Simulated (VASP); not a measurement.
# MnAs (P1) in VASP: further runs

The runs below take MnAs through single point, with PBEsol+D4.

Everything below comes from runs of VASP 6.6.1. Logs are shortened: lines on timing, memory, paths and dates and some standing lists are left out, and cuts for length are marked.

### 1 The cell of the first run

The typed cell holds 4 atoms: a = 3.707 Å, b = 3.719 Å, c = 5.751 Å, α = 89.20°, β = 89.61°, γ = 119.26°.

### 2 Single point, PBEsol+D4, collinear spin, ferromagnetic start

Input file INCAR:

```
SYSTEM = MnAs
  PREC = Accurate
  ENCUT = 520
  EDIFF = 1E-6
  ISMEAR = 1
  SIGMA = 0.1
  LREAL = .FALSE.
  LASPH = .TRUE.
  NELM = 150
  ALGO = Normal
  ISIF = 2
  LWAVE = .FALSE.
  LCHARG = .FALSE.
  ISPIN = 2
  MAGMOM = 5.2 5.2 0 0
  LORBIT = 11
  LMAXMIX = 4
  GGA = PS
  IVDW = 13
  NBANDS = 30
```

Input file KPOINTS:

```
regular mesh
0
G
  5 5 3
  0 0 0
```

Input file POSCAR:

```
MnAs
1.0
    3.7074000000      0.0205000000      0.0127000000
   -1.8359500000      3.2344300000      0.0259500000
    0.0194900000      0.0572100000      5.7507000000
Mn As
2 2
Direct
    0.0035600000      0.9985200000      0.9926700000
    0.9923500000      0.9978400000      0.5027600000
    0.3299300000      0.6605100000      0.2478400000
    0.6799530320      0.3437947307      0.7509954393
```

Potentials or basis: VASP PAW PBE potentials, release 64 (Mn_pv, As).

Command:

```
$ cat potpaw_PBE.64/Mn_pv/POTCAR potpaw_PBE.64/As/POTCAR > POTCAR
$ mpirun -np 1 vasp_std > vasp.out
```

OUTCAR:

```text
SYSTEM = MnAs
   PREC = Accurate
   ENCUT = 520
   EDIFF = 1E-6
   ISMEAR = 1
   LREAL = .FALSE.
   LASPH = .TRUE.
   NELM = 150
   ISIF = 2
   ISPIN = 2
   LORBIT = 11
   GGA = PS
   IVDW = 13

 ion  position               nearest neighbor table
   1  0.004  0.999  0.993-   4 2.55   4 2.56   4 2.57   3 2.58   3 2.61   3 2.63   2 2.82   2 2.93

   2  0.992  0.998  0.503-   4 2.53   4 2.55   3 2.58   3 2.62   3 2.62   4 2.66   1 2.82   1 2.93

   3  0.330  0.661  0.248-   2 2.58   1 2.58   1 2.61   2 2.62   2 2.62   1 2.63
   4  0.680  0.344  0.751-   2 2.53   1 2.55   2 2.55   1 2.56   1 2.57   2 2.66

  LATTYP: Found a triclinic cell.
 ALAT       =     3.7547820483
 B/A-ratio  =     0.9874017669
 C/A-ratio  =     1.5316515093
 COS(alpha) =     0.0068692184
 COS(beta)  =     0.0206056043
 COS(gamma) =     0.5032357344

  Lattice vectors:

 A1 = (  -1.8714500000,  -3.2549300000,  -0.0386500000)
 A2 = (  -3.7074000000,  -0.0205000000,  -0.0127000000)
 A3 = (  -0.0194900000,  -0.0572100000,  -5.7507000000)

Analysis of symmetry for initial positions (statically):
=====================================================================
 Subroutine PRICEL returns:
 Original cell was already a primitive cell.

 Routine SETGRP: Setting up the symmetry group for a
 triclinic supercell.

 Subroutine GETGRP returns: Found  1 space group operations
 (whereof  1 operations were pure point group operations)
 out of a pool of  2 trial point group operations.

The static configuration has the point symmetry C_1 .

Analysis of symmetry for dynamics (positions and initial velocities):
=====================================================================
 Subroutine PRICEL returns:
 Original cell was already a primitive cell.

 Routine SETGRP: Setting up the symmetry group for a
 triclinic supercell.

 Subroutine GETGRP returns: Found  1 space group operations
 (whereof  1 operations were pure point group operations)
 out of a pool of  2 trial point group operations.

The dynamic configuration has the point symmetry C_1 .

Analysis of structural, dynamic, and magnetic symmetry:
=====================================================================
 Subroutine PRICEL returns:
 Original cell was already a primitive cell.

 Routine SETGRP: Setting up the symmetry group for a
 triclinic supercell.

 Subroutine GETGRP returns: Found  1 space group operations
 (whereof  1 operations were pure point group operations)
 out of a pool of  2 trial point group operations.

The overall configuration has the point symmetry C_1 .

 Subroutine INISYM returns: Found  1 space group operations
 (whereof  1 operations are pure point group operations),
 and found     1 'primitive' translations

----------------------------------------------------------------------------------------

                                     Primitive cell

  volume of cell :      69.1673

  direct lattice vectors                    reciprocal lattice vectors
     3.707400000  0.020500000  0.012700000     0.268895048  0.152651602 -0.002429959
    -1.835950000  3.234430000  0.025950000    -0.001693904  0.308236537 -0.003060705
     0.019490000  0.057210000  5.750700000    -0.000586191 -0.001728035  0.173911052

  length of vectors
     3.707478429  3.719263802  5.751017591     0.309213459  0.308256387  0.173920625

  position of ions in fractional coordinates (direct lattice)
     0.003560000  0.998520000  0.992670000
     0.992350000  0.997840000  0.502760000
     0.329930000  0.660510000  0.247840000
     0.679953032  0.343794731  0.750995439

  ion indices of the primitive-cell ions
   primitive index   ion index
                 1           1
                 2           2
                 3           3
                 4           4

----------------------------------------------------------------------------------------

 KPOINTS: regular mesh

Automatic generation of k-mesh.
 Grid dimensions read from file:
 generate k-points for:    5    5    3

 Generating k-lattice:

  Cartesian coordinates                     Fractional coordinates (reciprocal lattice)
     0.053779010  0.030530320 -0.000485992     0.200000000  0.000000000  0.000000000
    -0.000338781  0.061647307 -0.000612141     0.000000000  0.200000000  0.000000000
    -0.000195397 -0.000576012  0.057970351     0.000000000  0.000000000  0.333333333

  Length of vectors
     0.061842692  0.061651277  0.057973542

  Shift w.r.t. Gamma in fractional coordinates (k-lattice)
     0.000000000  0.000000000  0.000000000

 Subroutine IBZKPT returns following result:
 ===========================================

 Found     38 irreducible k-points:

 Following reciprocal coordinates:
            Coordinates               Weight
  0.000000  0.000000  0.000000      1.000000
  0.200000  0.000000  0.000000      2.000000
  0.400000  0.000000  0.000000      2.000000
  0.000000  0.200000  0.000000      2.000000
  0.200000  0.200000  0.000000      2.000000
  0.400000  0.200000  0.000000      2.000000
[... 16 lines left out ...]
 -0.200000  0.200000  0.333333      2.000000
  0.000000  0.400000  0.333333      2.000000
 [... further k-points ...]
   k-points           NKPTS =     38   k-points in BZ     NKDIM =     38   number of bands    NBANDS=     30
   number of dos      NEDOS =    301   number of ions     NIONS =      4
   total plane-waves  NPLWV =  37632
   dimension x,y,z NGX =    28 NGY =   28 NGZ =   48
   dimension x,y,z NGXF=    56 NGYF=   56 NGZF=   96
   ions per type =               2   2
   NGX,Y,Z   is equivalent  to a cutoff of  12.56, 12.52, 13.88 a.u.
   NGXF,Y,Z  is equivalent  to a cutoff of  25.11, 25.03, 27.75 a.u.
 SYSTEM =  MnAs
   PREC   = accura    normal or accurate (medium, high low for compatibility)
   ISTART =      0    job   : 0-new  1-cont  2-samecut
   ICHARG =      2    charge: 1-file 2-atom 10-const
   ISPIN  =      2    spin polarized calculation?
   LNONCOLLINEAR =      F non collinear calculations
   LSORBIT =      F    spin-orbit coupling
   LASPH  =      T    aspherical Exc in radial PAW
   ENCUT  =  520.0 eV  38.22 Ry    6.18 a.u.   6.89  6.92 10.69*2*pi/ulx,y,z
   NELM   =    150;   NELMIN=  2; NELMDL= -5     # of ELM steps
   EDIFF  = 0.1E-05   stopping-criterion for ELM
   LREAL  =      F    real-space projection
   EDIFFG = 0.1E-04   stopping-criterion for IOM
   NSW    =      0    number of steps for IOM
   IBRION =     -1    ionic relax: 0-MD 1-quasi-New 2-CG
   NFREE  =      0    steps in history (QN), initial steepest desc. (CG)
   ISIF   =      2    stress and relaxation
   ISYM   =      2    0-nonsym 1-usesym 2-fastsym
   POTIM  = 0.5000    time-step for ionic-motion
   TEBEG  =    0.0;   TEEND  =   0.0 temperature during run
   PSTRESS=    0.0 pullay stress
   NELECT =      36.0000    total number of electrons
   NUPDOWN=      -1.0000    fix difference up-down
   EMIN   =  10.00;   EMAX   =-10.00  energy-range for DOS
   EFERMI =   0.00;   METHOD = LEGACY
   ISMEAR =     1;   SIGMA  =   0.10  broadening in eV -4-tet -1-fermi 0-gaus
   EFERMI_NEDOS =   21; number of points for ismear=-14 and -15
   IALGO  =     38    algorithm
   IMIX   =      4    mixing-type and parameters
     AMIX     =   0.40;   BMIX     =  1.00
     AMIX_MAG =   1.60;   BMIX_MAG =  1.00
  volume/ion in A,a.u.               =      17.29       116.69
  Fermi-wavevector in a.u.,A,eV,Ry     =   1.316867  2.488518 23.594398  1.734139
  Thomas-Fermi vector in A             =   2.446949
   LORBIT       =     11    0 simple, 1 ext, 2 COOP (PROOUT), +10 PAW based schemes
   GGA     = PS    functional components
   LHFCALC =     F    Hartree Fock is set to
   AEXX    =    0.0000 exact exchange contribution
   IVDW    =    13    specifies the selected vdW correction
   LEPSILON=     F    determine dielectric tensor
   LRPA    =     F    only Hartree local field effects (RPA)
 spin polarized calculation
 Methfessel and Paxton  Order N= 1 SIGMA  =   0.10
  energy-cutoff  :      520.00
  volume of cell :       69.17
 maximum number of plane-waves:      1878
   NGX = 13   NGY = 13   NGZ = 21

 number of electron      36.0000000 magnetization      10.4000000

 number of electron      36.0000003 magnetization       6.6484849

 Free energy of the ion-electron system (eV)
  ---------------------------------------------------
  ext. energy  EPLUGINS =         0.00000000
  ---------------------------------------------------
  free energy    TOTEN  =       -30.12431023 eV

  energy without entropy =      -30.12299139  energy(sigma->0) =      -30.12387061

 E-fermi :   6.4087     XC(G=0): -11.2078

 val. band max:        6.4011453879   @ k =  -0.2000  -0.0000   0.3333
 cond. band min:       6.4107395219   @ k =   0.2000   0.0000   0.3333
 fundamental gap:      0.0095941340
 Fermi energy:         6.4087043497

 spin component 1

 k-point     1 :       0.0000    0.0000    0.0000
  band No.  band energies     occupation
      1     -43.4153      1.00000
      2     -43.4087      1.00000
      3     -43.3966      1.00000
      4     -43.3935      1.00000
      5     -43.2457      1.00000
      6     -43.1552      1.00000
[... 781 lines left out ...]
     29      14.7785      0.00000
     30      16.5542      0.00000

 [... further k-points ...]

 spin component 2

 k-point     1 :       0.0000    0.0000    0.0000
  band No.  band energies     occupation
      1     -39.8934      1.00000
      2     -39.8838      1.00000
      3     -39.8709      1.00000
      4     -39.8706      1.00000
      5     -39.8441      1.00000
      6     -39.7661      1.00000
[... 781 lines left out ...]
     29      15.4236      0.00000
     30      17.1719      0.00000

 [... further k-points ...]

------------------------ aborting loop because EDIFF is reached ----------------------------------------

  DFT-D4 for vdW energy calculation

  Edisp (eV):   -0.89529

  FORCE on cell =-STRESS in cart. coord.  units (eV):
  Direction    XX          YY          ZZ          XY          YZ          ZX
  --------------------------------------------------------------------------------------
  -------------------------------------------------------------------------------------
  Total      -3.80191    -3.75593    -5.35848    -0.26641    -0.46513    -0.13193
  in kB     -88.06667   -87.00164  -124.12269    -6.17117   -10.77406    -3.05606
  external pressure =      -99.73 kB  Pullay stress =        0.00 kB

 VOLUME and BASIS-vectors are now :
 -----------------------------------------------------------------------------
  energy-cutoff  :      520.00
  volume of cell :       69.17
      direct lattice vectors                 reciprocal lattice vectors
     3.707400000  0.020500000  0.012700000     0.268895048  0.152651602 -0.002429959
    -1.835950000  3.234430000  0.025950000    -0.001693904  0.308236537 -0.003060705
     0.019490000  0.057210000  5.750700000    -0.000586191 -0.001728035  0.173911052

 POSITION                                       TOTAL-FORCE (eV/Angst)
 -----------------------------------------------------------------------------------
     -1.80069      3.28651      5.73450         0.006980      0.054792      0.315555
      1.85685      3.27655      2.92972         0.178471      0.077700     -0.257446
      0.01535      2.15732      1.44658         0.031377      0.069735     -0.006643
      1.90430      1.16888      4.33631        -0.216828     -0.202226     -0.051466
 -----------------------------------------------------------------------------------
    total drift:                                0.000208      0.000301      0.000668

  FREE ENERGIE OF THE ION-ELECTRON SYSTEM (eV)
  ---------------------------------------------------
  free  energy   TOTEN  =       -31.0196025313 eV

  energy  without entropy=      -31.0182836953  energy(sigma->0) =      -31.01916292

 total charge

# of ion       s       p       d       tot
------------------------------------------
    1        0.280   6.241   5.036  11.557
    2        0.278   6.236   5.031  11.545
    3        1.233   1.489   0.044   2.765
    4        1.230   1.508   0.049   2.786
--------------------------------------------------
tot          3.021  15.473  10.159  28.653

 magnetization (x)

# of ion       s       p       d       tot
------------------------------------------
    1        0.035   0.029   3.246   3.310
    2        0.035   0.028   3.272   3.335
    3        0.014  -0.123   0.009  -0.100
    4        0.012  -0.125   0.009  -0.103
--------------------------------------------------
tot          0.096  -0.190   6.535   6.442
```

Run time: 75 s. Hardware: 1 thread of Intel Xeon 6975P-C (Granite Rapids), shared host; peak memory 0.28 GiB.

What came out:

```
Free energy                                           : -31.0196 eV
Pressure                                              : -10.0 GPa
Largest force                                         : 0.323 eV/Å
Net moment                                            : 6.65 μB per cell
Site moments                                          : Mn +3.31, +3.33; As -0.10 μB
Valence electrons inside the program's atomic spheres : Mn 11.56, 11.54; As 2.77, 2.79
Dispersion energy per atom                            : -0.224 eV
```

Forces on the atoms (eV/Å):
```
Mn   0.007  0.055  0.316
Mn   0.178  0.078 -0.257
As   0.031  0.070 -0.007
As  -0.217 -0.202 -0.051
```

Stress tensor (GPa, compression positive):
```
 -8.81  -0.62  -0.31
 -0.62  -8.70  -1.08
 -0.31  -1.08 -12.41
```

Levels at points of the mesh, in eV from the Fermi level:
Spin up:
| k point | band 18 | band 19 | band 20 | band 21 | band 22 | band 23 | band 24 | band 25 |
| --- | --- | --- | --- | --- | --- | --- | --- | --- |
| (0.00, 0.00, 0.00) | -1.88 | -0.59 | 0.51 | 0.75 | 1.48 | 2.74 | 2.88 | 3.79 |
Spin down:
```csv
k point,band 12,band 13,band 14,band 15,band 16,band 17,band 18,band 19
"(0.00, 0.00, 0.00)",-0.99,-0.07,-0.01,0.11,0.14,0.55,0.75,1.31
```

Caveat: the k points lie up to 0.39 Å⁻¹ apart; the PAW data sets were made with another functional, which shifts forces and pressure a little; the run started ferromagnetic, and an antiferromagnetic order may lie lower in energy.

### 3 Single point, PBEsol+D4, collinear spin, ferromagnetic start

Input file INCAR:

```
SYSTEM = MnAs
ALGO     = Normal         ! electronic algorithm
EDIFF    = 1E-6           ! SCF threshold, eV
ENCUT    = 520            ! plane-wave cutoff, eV
GGA      = PS             ! functional
ISIF     = 2              ! what is computed and relaxed
ISMEAR   = 1              ! smearing method
ISPIN    = 2              ! spin polarisation
IVDW     = 13             ! dispersion correction
LASPH    = .TRUE.         ! aspherical terms in the spheres
LCHARG   = .FALSE.        ! write CHGCAR
LMAXMIX  = 4              ! l up to which the mixer works
LORBIT   = 11             ! projections on sites
LREAL    = .FALSE.        ! projectors in reciprocal space
LWAVE    = .FALSE.        ! write WAVECAR
MAGMOM   = 5.2 5.2 0 0    ! initial moments
NBANDS   = 30             ! bands
NELM     = 150            ! most SCF steps
PREC     = Accurate       ! precision mode
SIGMA    = 0.1            ! smearing width, eV
```

Input file KPOINTS:

```
k-points
0
G
  5 5 3
  0 0 0
```

Changes to POSCAR since step 2:

```diff
@@ -11,2 +11,2 @@
     0.3299300000      0.6605100000      0.2478400000
-    0.6799530320      0.3437947307      0.7509954393
+    0.6738469680      0.3314652693      0.7510645607
```

Potentials or basis: VASP PAW PBE potentials, release 64 (Mn_pv, As).

Command:

```
$ cat potpaw_PBE.64/Mn_pv/POTCAR potpaw_PBE.64/As/POTCAR > POTCAR
$ mpirun -np 1 vasp_std > vasp.out
```

It took 80 s on 1 thread of Intel Xeon 6975P-C (Granite Rapids), shared host; peak memory 0.29 GiB.

It converged, with:

```yaml
Free_energy: -31.0226 eV
Pressure: -10.0 GPa
Largest_force: 0.332 eV/Å
Net_moment: 6.66 μB per cell
Site_moments: Mn +3.31, +3.34; As -0.10 μB
Valence_electrons_inside_the_program's_atomic_spheres: Mn 11.56, 11.54; As 2.77, 2.79
Dispersion_energy_per_atom: -0.224 eV
```

Forces on the atoms (eV/Å):
```
Mn   0.011 -0.061  0.326
Mn   0.197 -0.041 -0.248
As   0.031  0.052 -0.007
As  -0.238  0.050 -0.071
```

Stress tensor (GPa, compression positive):
```
 -8.43  -0.64  -0.35
 -0.64  -9.03  -1.09
 -0.35  -1.09 -12.46
```

Levels at points of the mesh, in eV from the Fermi level:
Spin up:
| k point | band 18 | band 19 | band 20 | band 21 | band 22 | band 23 | band 24 | band 25 |
| --- | --- | --- | --- | --- | --- | --- | --- | --- |
| (0.00, 0.00, 0.00) | -1.88 | -0.59 | 0.57 | 0.69 | 1.48 | 2.75 | 2.87 | 3.79 |
Spin down:
| k point | band 12 | band 13 | band 14 | band 15 | band 16 | band 17 | band 18 | band 19 |
| --- | --- | --- | --- | --- | --- | --- | --- | --- |
| (0.00, 0.00, 0.00) | -0.99 | -0.07 | 0.00 | 0.12 | 0.13 | 0.60 | 0.71 | 1.32 |

Caveat: the k points lie up to 0.39 Å⁻¹ apart; the PAW data sets were made with another functional, which shifts forces and pressure a little; the run started ferromagnetic, and an antiferromagnetic order may lie lower in energy.

(Part 1 of 2 ends here.)
